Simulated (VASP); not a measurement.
# Tl2SbP3 (P-4m2) in VASP: relaxation of cell and atoms with PBEsol

Aim: the relaxation of cell and atoms of Tl2SbP3 with PBEsol.

Program: VASP 6.6.1. These are calculated values, not measurements. Logs are shortened: lines on timing, memory, paths and dates and some standing lists are left out, and cuts for length are marked.

**1. The cell of the first run**

The structure is tetragonal, space group P-4m2 (No. 115). The conventional cell has a = 4.366 Å, b = 4.366 Å, c = 9.577 Å, α = 90.00°, β = 90.00°, γ = 90.00°. Tl (site symmetry 2mm) has 7 P at 3.28 to 3.45 Å and 2 Sb at 3.33 Å and 4 Tl at 4.37 Å within 4.4 Å. Within 4.4 Å of Sb (site symmetry -4m2) lie 8 P at 3.09 to 4.22 Å and 4 Tl at 3.33 Å and 4 Sb at 4.37 Å. P (site symmetry -4m2) has 4 Sb at 3.09 Å and 4 Tl at 3.33 Å and 8 P at 4.22 to 4.37 Å within 4.4 Å. P (site symmetry 2mm) has 5 Tl at 3.28 to 3.45 Å and 10 P at 3.88 to 4.37 Å and 2 Sb at 4.22 Å within 4.4 Å.

**2. Relaxation of cell and atoms, PBEsol**

The input, INCAR:

```
SYSTEM = Tl2SbP3
PREC     = Accurate       ! precision mode
ENCUT    = 600            ! plane-wave cutoff, eV
EDIFF    = 1E-6           ! SCF threshold, eV
ISMEAR   = -1             ! smearing method
SIGMA    = 0.03           ! smearing width, eV
LREAL    = .False.        ! projectors in reciprocal space
LASPH    = .True.         ! aspherical terms in the spheres
NELM     = 60             ! most SCF steps
ALGO     = Normal         ! electronic algorithm
ISIF     = 3              ! what is computed and relaxed
LWAVE    = .False.        ! write WAVECAR
LCHARG   = .False.        ! write CHGCAR
GGA      = PS             ! functional
IBRION   = 2              ! ionic algorithm
NSW      = 100            ! ionic steps
EDIFFG   = -0.01          ! ionic threshold
```

The input, KPOINTS:

```
regular mesh
0
Gamma
  6 6 2
  0 0 0
```

The input, POSCAR:

```
Tl2SbP3
1.0
    4.3655260000      0.0000000000      0.0000000000
    0.0000000000      4.3655260000      0.0000000000
    0.0000000000      0.0000000000      9.5765320700
Tl Sb P
2 1 3
Direct
    0.0000000000      0.5000000000      0.7372320000
    0.5000000000      0.0000000000      0.2627680000
    0.0000000000      0.0000000000      0.0000000000
    0.5000000000      0.5000000000      0.0000000000
    0.0000000000      0.5000000000      0.3774000000
    0.5000000000      0.0000000000      0.6226000000
```

Potentials or basis: VASP PAW PBE potentials, release 64 (Tl_d, Sb, P).

On the command line:

```bash
$ cat potpaw_PBE.64/Tl_d/POTCAR potpaw_PBE.64/Sb/POTCAR potpaw_PBE.64/P/POTCAR > POTCAR
$ mpirun -np 1 vasp_std > vasp.out
```

OUTCAR:

```text
SYSTEM = Tl2SbP3
   PREC = Accurate
   ENCUT = 600
   EDIFF = 1E-6
   ISMEAR = -1
   LREAL = .False.
   LASPH = .True.
   NELM = 60
   ISIF = 3
   GGA = PS
   IBRION = 2
   NSW = 100
   EDIFFG = -0.01

 ion  position               nearest neighbor table
   1  0.000  0.500  0.737-   6 3.28   6 3.28   6 3.28   6 3.28   4 3.33   4 3.33   3 3.33   3 3.33
                             5 3.45
   2  0.500  0.000  0.263-   5 3.28   5 3.28   5 3.28   5 3.28   4 3.33   3 3.33   3 3.33   4 3.33
                             6 3.45
   3  0.000  0.000  0.000-   4 3.09   4 3.09   4 3.09   4 3.09   2 3.33   2 3.33   1 3.33   1 3.33

   4  0.500  0.500  0.000-   3 3.09   3 3.09   3 3.09   3 3.09   2 3.33   1 3.33   1 3.33   2 3.33

   5  0.000  0.500  0.377-   2 3.28   2 3.28   2 3.28   2 3.28   1 3.45
   6  0.500  0.000  0.623-   1 3.28   1 3.28   1 3.28   1 3.28   2 3.45

  LATTYP: Found a simple tetragonal cell.
 ALAT       =     4.3655260000
 C/A-ratio  =     2.1936719813

  Lattice vectors:

 A1 = (   4.3655260000,   0.0000000000,   0.0000000000)
 A2 = (   0.0000000000,   4.3655260000,   0.0000000000)
 A3 = (   0.0000000000,   0.0000000000,   9.5765320700)

Analysis of symmetry for initial positions (statically):
=====================================================================
 Subroutine PRICEL returns:
 Original cell was already a primitive cell.

 Routine SETGRP: Setting up the symmetry group for a
 simple tetragonal supercell.

 Subroutine GETGRP returns: Found  8 space group operations
 (whereof  8 operations were pure point group operations)
 out of a pool of 16 trial point group operations.

The static configuration has the point symmetry D_2d.

Analysis of symmetry for dynamics (positions and initial velocities):
=====================================================================
 Subroutine PRICEL returns:
 Original cell was already a primitive cell.

 Routine SETGRP: Setting up the symmetry group for a
 simple tetragonal supercell.

 Subroutine GETGRP returns: Found  8 space group operations
 (whereof  8 operations were pure point group operations)
 out of a pool of 16 trial point group operations.

The dynamic configuration has the point symmetry D_2d.

 Subroutine INISYM returns: Found  8 space group operations
 (whereof  8 operations are pure point group operations),
 and found     1 'primitive' translations

----------------------------------------------------------------------------------------

                                     Primitive cell

  volume of cell :     182.5078

  direct lattice vectors                    reciprocal lattice vectors
     4.365526000  0.000000000  0.000000000     0.229067471  0.000000000  0.000000000
     0.000000000  4.365526000  0.000000000     0.000000000  0.229067471  0.000000000
     0.000000000  0.000000000  9.576532070     0.000000000  0.000000000  0.104421934

  length of vectors
     4.365526000  4.365526000  9.576532070     0.229067471  0.229067471  0.104421934

  position of ions in fractional coordinates (direct lattice)
     0.000000000  0.500000000  0.737232000
     0.500000000  0.000000000  0.262768000
     0.000000000  0.000000000  0.000000000
     0.500000000  0.500000000  0.000000000
     0.000000000  0.500000000  0.377400000
     0.500000000  0.000000000  0.622600000

  ion indices of the primitive-cell ions
   primitive index   ion index
                 1           1
                 2           2
                 3           3
                 4           4
                 5           5
                 6           6

----------------------------------------------------------------------------------------

 KPOINTS: regular mesh

Automatic generation of k-mesh.
 Grid dimensions read from file:
 generate k-points for:    6    6    2

 Generating k-lattice:

  Cartesian coordinates                     Fractional coordinates (reciprocal lattice)
     0.038177912  0.000000000  0.000000000     0.166666667  0.000000000  0.000000000
     0.000000000  0.038177912  0.000000000     0.000000000  0.166666667  0.000000000
     0.000000000  0.000000000  0.052210967     0.000000000  0.000000000  0.500000000

  Length of vectors
     0.038177912  0.038177912  0.052210967

  Shift w.r.t. Gamma in fractional coordinates (k-lattice)
     0.000000000  0.000000000  0.000000000

 Subroutine IBZKPT returns following result:
 ===========================================

 Found     20 irreducible k-points:

 Following reciprocal coordinates:
            Coordinates               Weight
  0.000000  0.000000  0.000000      1.000000
  0.166667  0.000000  0.000000      4.000000
  0.333333  0.000000  0.000000      4.000000
  0.500000  0.000000  0.000000      2.000000
  0.166667  0.166667  0.000000      4.000000
  0.333333  0.166667  0.000000      8.000000
[... 12 lines left out ...]
  0.500000  0.333333  0.500000      4.000000
  0.500000  0.500000  0.500000      1.000000
   k-points           NKPTS =     20   k-points in BZ     NKDIM =     20   number of bands    NBANDS=     27
   number of dos      NEDOS =    301   number of ions     NIONS =      6
   total plane-waves  NPLWV = 103680
   dimension x,y,z NGX =    36 NGY =   36 NGZ =   80
   dimension x,y,z NGXF=    72 NGYF=   72 NGZF=  160
   ions per type =               2   1   3
   NGX,Y,Z   is equivalent  to a cutoff of  13.71, 13.71, 13.89 a.u.
   NGXF,Y,Z  is equivalent  to a cutoff of  27.42, 27.42, 27.78 a.u.
 SYSTEM =  Tl2SbP3
   PREC   = accura    normal or accurate (medium, high low for compatibility)
   ISTART =      0    job   : 0-new  1-cont  2-samecut
   ICHARG =      2    charge: 1-file 2-atom 10-const
   ISPIN  =      1    spin polarized calculation?
   LNONCOLLINEAR =      F non collinear calculations
   LSORBIT =      F    spin-orbit coupling
   LASPH  =      T    aspherical Exc in radial PAW
   ENCUT  =  600.0 eV  44.10 Ry    6.64 a.u.   8.72  8.72 19.13*2*pi/ulx,y,z
   NELM   =     60;   NELMIN=  2; NELMDL= -5     # of ELM steps
   EDIFF  = 0.1E-05   stopping-criterion for ELM
   LREAL  =      F    real-space projection
   EDIFFG = -.1E-01   stopping-criterion for IOM
   NSW    =    100    number of steps for IOM
   IBRION =      2    ionic relax: 0-MD 1-quasi-New 2-CG
   NFREE  =      1    steps in history (QN), initial steepest desc. (CG)
   ISIF   =      3    stress and relaxation
   ISYM   =      2    0-nonsym 1-usesym 2-fastsym
   POTIM  = 0.5000    time-step for ionic-motion
   TEBEG  =    0.0;   TEEND  =   0.0 temperature during run
   PSTRESS=    0.0 pullay stress
   NELECT =      46.0000    total number of electrons
   NUPDOWN=      -1.0000    fix difference up-down
   EMIN   =  10.00;   EMAX   =-10.00  energy-range for DOS
   EFERMI =   0.00;   METHOD = LEGACY
   ISMEAR =    -1;   SIGMA  =   0.03  broadening in eV -4-tet -1-fermi 0-gaus
   EFERMI_NEDOS =   21; number of points for ismear=-14 and -15
   IALGO  =     38    algorithm
   IMIX   =      4    mixing-type and parameters
     AMIX     =   0.40;   BMIX     =  1.00
     AMIX_MAG =   1.60;   BMIX_MAG =  1.00
  volume/ion in A,a.u.               =      30.42       205.27
  Fermi-wavevector in a.u.,A,eV,Ry     =   1.034111  1.954186 14.549861  1.069385
  Thomas-Fermi vector in A             =   2.168390
   LORBIT       =      0    0 simple, 1 ext, 2 COOP (PROOUT), +10 PAW based schemes
   GGA     = PS    functional components
   LHFCALC =     F    Hartree Fock is set to
   AEXX    =    0.0000 exact exchange contribution
   IVDW    =     0    specifies the selected vdW correction
   LEPSILON=     F    determine dielectric tensor
   LRPA    =     F    only Hartree local field effects (RPA)
 conjugate gradient relaxation of ions
 non-spin polarized calculation
  energy-cutoff  :      600.00
  volume of cell :      182.51
 maximum number of plane-waves:      6144
 NGX is ok and might be reduce to    36

--------------------------------------- Ionic step        1  -------------------------------------------

 number of electron      46.0000001 magnetization

 Free energy of the ion-electron system (eV)
  ---------------------------------------------------
  ext. energy  EPLUGINS =         0.00000000
  ---------------------------------------------------
  free energy    TOTEN  =       -21.04410865 eV

  energy without entropy =      -21.02539549  energy(sigma->0) =      -21.03475207

 E-fermi :   3.6805     XC(G=0):  -9.1850

 val. band max:        3.6545540849   @ k =   0.3333   0.1667   0.0000
 cond. band min:       3.6984194342   @ k =   0.5000   0.5000   0.0000
 fundamental gap:      0.0438653493
 Fermi energy:         3.6804588346

 k-point     1 :       0.0000    0.0000    0.0000
  band No.  band energies     occupation
      1      -7.6971      2.00000
      2      -7.1321      2.00000
      3      -7.0985      2.00000
      4      -7.0780      2.00000
      5      -7.0628      2.00000
      6      -7.0628      2.00000
[... 702 lines left out ...]
  FREE ENERGIE OF THE ION-ELECTRON SYSTEM (eV)
  ---------------------------------------------------
  free  energy   TOTEN  =       -23.2851074447 eV

  energy  without entropy=      -23.2662833675  energy(sigma->0) =      -23.27569541

 E-fermi :   6.0664     XC(G=0): -10.0205

 val. band max:        5.9904471483   @ k =   0.3333   0.1667   0.0000
 cond. band min:       6.1061603705   @ k =   0.5000   0.3333   0.5000
 fundamental gap:      0.1157132221
 Fermi energy:         6.0663740711

 k-point     1 :       0.0000    0.0000    0.0000
  band No.  band energies     occupation
      1      -7.9731      2.00000
      2      -7.0629      2.00000
      3      -5.2169      2.00000
      4      -5.2158      2.00000
      5      -5.0729      2.00000
      6      -4.9692      2.00000
[... 589 lines left out ...]
     26       6.4448      0.00001
     27       8.3524      0.00000

[... ionic steps 4 to 56 ...]

--------------------------------------- Ionic step       57  -------------------------------------------

 number of electron      45.9999995 magnetization

------------------------ aborting loop because EDIFF is reached ----------------------------------------

  FORCE on cell =-STRESS in cart. coord.  units (eV):
  Direction    XX          YY          ZZ          XY          YZ          ZX
  --------------------------------------------------------------------------------------
  -------------------------------------------------------------------------------------
  Total        0.0095649      0.0095649      0.0144569      0.0000000      0.0000000      0.0000000
  in kB        0.1044462      0.1044462      0.1578664      0.0000000      0.0000000      0.0000000
  external PRESSURE =       0.1222529 kB  Pullay stress =       0.0000000 kB
[... 65 lines left out ...]
  energy  without entropy=      -25.3014663103  energy(sigma->0) =      -25.30512970

--------------------------------------- Ionic step       59  -------------------------------------------

 number of electron      45.9999994 magnetization

 Free energy of the ion-electron system (eV)
  ---------------------------------------------------
  ext. energy  EPLUGINS =         0.00000000
  ---------------------------------------------------
  free energy    TOTEN  =       -25.30883399 eV

  energy without entropy =      -25.30149185  energy(sigma->0) =      -25.30516292

 E-fermi :   5.9685     XC(G=0):  -9.9793

 val. band max:        5.9240380931   @ k =   0.3333   0.3333   0.5000
 cond. band min:       5.9997894337   @ k =   0.3333   0.0000   0.5000
 fundamental gap:      0.0757513406
 Fermi energy:         5.9685026863

 k-point     1 :       0.0000    0.0000    0.0000
  band No.  band energies     occupation
      1      -8.0452      2.00000
      2      -7.1745      2.00000
      3      -5.3217      2.00000
      4      -5.3207      2.00000
      5      -5.1726      2.00000
      6      -5.0697      2.00000
[... 622 lines left out ...]
  FREE ENERGIE OF THE ION-ELECTRON SYSTEM (eV)
  ---------------------------------------------------
  free  energy   TOTEN  =       -25.3088339852 eV

  energy  without entropy=      -25.3014918461  energy(sigma->0) =      -25.30516292

 reached required accuracy - stopping structural energy minimisation
```

Wall time 55 min (1 thread of Intel Xeon Platinum 8259CL at 2.50GHz (Skylake/Cascade Lake), shared host); peak memory 0.41 GiB.

What came out:

* Free energy: -25.3088 eV
* Relaxed volume: 24.46 Å³/atom
* Relaxed cell: a = 3.584 Å, b = 3.584 Å, c = 11.422 Å, α = 90.00°, β = 90.00°, γ = 90.00°
* Space group after relaxing (to 0.1 Å): P-4m2 (No. 115)
* Energy gained by relaxing: 710.8 meV/atom
* Ionic steps: 59
* Pressure after relaxing: 0.0 GPa
* Largest force after relaxing: 0.007 eV/Å
* Band gap on the k mesh: zero (bands 23 and 24 overlap by 3.39 eV)

Forces in eV/Å, atoms in the order of the input:
```
Tl   0.000  0.000  0.007
Tl   0.000  0.000 -0.007
Sb   0.000  0.000  0.000
P    0.000  0.000  0.000
P    0.000  0.000 -0.002
P    0.000  0.000  0.002
```

The path:
```
step  energy change (eV)  largest force (eV/Å)  pressure (GPa)  volume (Å³)
   1              0.0000                0.7814           -9.31       182.51
   3             -2.2410                1.5139            1.21       132.97
   5             -2.7151                0.5572            2.82       130.90
   7             -2.7350                0.5464            3.68       130.38
   9             -2.8696                0.3490           -0.91       139.30
  11             -2.9122                0.1136            0.08       137.34
  13             -2.9388                0.2763            0.39       137.86
  15             -3.1102                0.9082            1.57       139.56
  17             -3.7022                0.8320            5.44       140.29
  19             -3.7050                0.8110            5.47       140.39
  21             -3.7091                0.6543            5.60       140.80
  23             -3.7121                0.6862            5.54       140.77
  25             -3.7362                0.6607            5.27       141.21
  27             -3.8222                0.5486            4.25       142.98
  29             -4.0180                0.2143            0.74       150.20
  31             -4.0437                0.2558           -0.87       154.52
  33             -4.0650                0.2496           -0.57       153.11
  35             -4.0809                0.4420            0.01       150.49
  37             -4.1189                0.4492            0.34       148.36
  39             -4.1809                0.1671            3.05       139.00
  41             -4.1891                0.3270            2.24       141.06
  43             -4.2226                0.1559            1.70       141.82
  45             -4.2332                0.1372            1.26       142.53
  47             -4.2560                0.1505            0.14       145.63
  49             -4.2600                0.1394           -0.12       146.62
  51             -4.2620                0.1037            0.14       146.29
  53             -4.2642                0.0242           -0.11       147.09
  55             -4.2646                0.0214           -0.01       146.82
  57             -4.2647                0.0177            0.01       146.72
  59             -4.2647                0.0071            0.00       146.73
```

Final structure:
```
Tl Sb P
1.0
     3.58421    0.00000    0.00000
     0.00000    3.58421    0.00000
     0.00000    0.00000   11.42194
Tl Sb P
2 1 3
Cartesian
  0.0000 1.7921 8.4593
  1.7921 0.0000 2.9626
  0.0000 3.5842 0.0000
  1.7921 1.7921 0.0000
  0.0000 1.7921 5.5260
  1.7921 0.0000 5.8959
```

Levels at points of the mesh, in eV from the Fermi level:
| k point | band 19 | band 20 | band 21 | band 22 | band 23 | band 24 | band 25 | band 26 | band 27 |
| --- | --- | --- | --- | --- | --- | --- | --- | --- | --- |
| (0.00, 0.00, 0.00) | -3.37 | -2.75 | -2.75 | -1.13 | 1.48 | 1.90 | 2.86 | 3.12 | 3.51 |
| (0.50, 0.00, 0.00) | -2.02 | -1.92 | -0.74 | -0.22 | -0.22 | 0.56 | 1.04 | 1.13 | 1.56 |
| (0.50, 0.50, 0.00) | -3.69 | -3.69 | -1.60 | -1.19 | -0.46 | -0.46 | 1.22 | 1.24 | 1.27 |
| (0.00, 0.00, 0.50) | -3.36 | -2.75 | -2.75 | -2.64 | 1.77 | 2.61 | 2.99 | 3.51 | 4.52 |
| (0.50, 0.00, 0.50) | -0.74 | -0.73 | -0.40 | -0.22 | -0.22 | 0.40 | 0.51 | 0.56 | 1.40 |
| (0.50, 0.50, 0.50) | -3.69 | -3.69 | -1.50 | -1.00 | -0.50 | -0.50 | 0.43 | 0.44 | 2.23 |

Caveat: the volume moved by over 15 % at a fixed basis, so the end points are rough; the PAW data sets were made with another functional, which shifts forces and pressure a little; spin-orbit coupling is left out, which moves the levels of the heavy elements.

The gap in the log of VASP goes by the Fermi energy; the results here count the filled bands.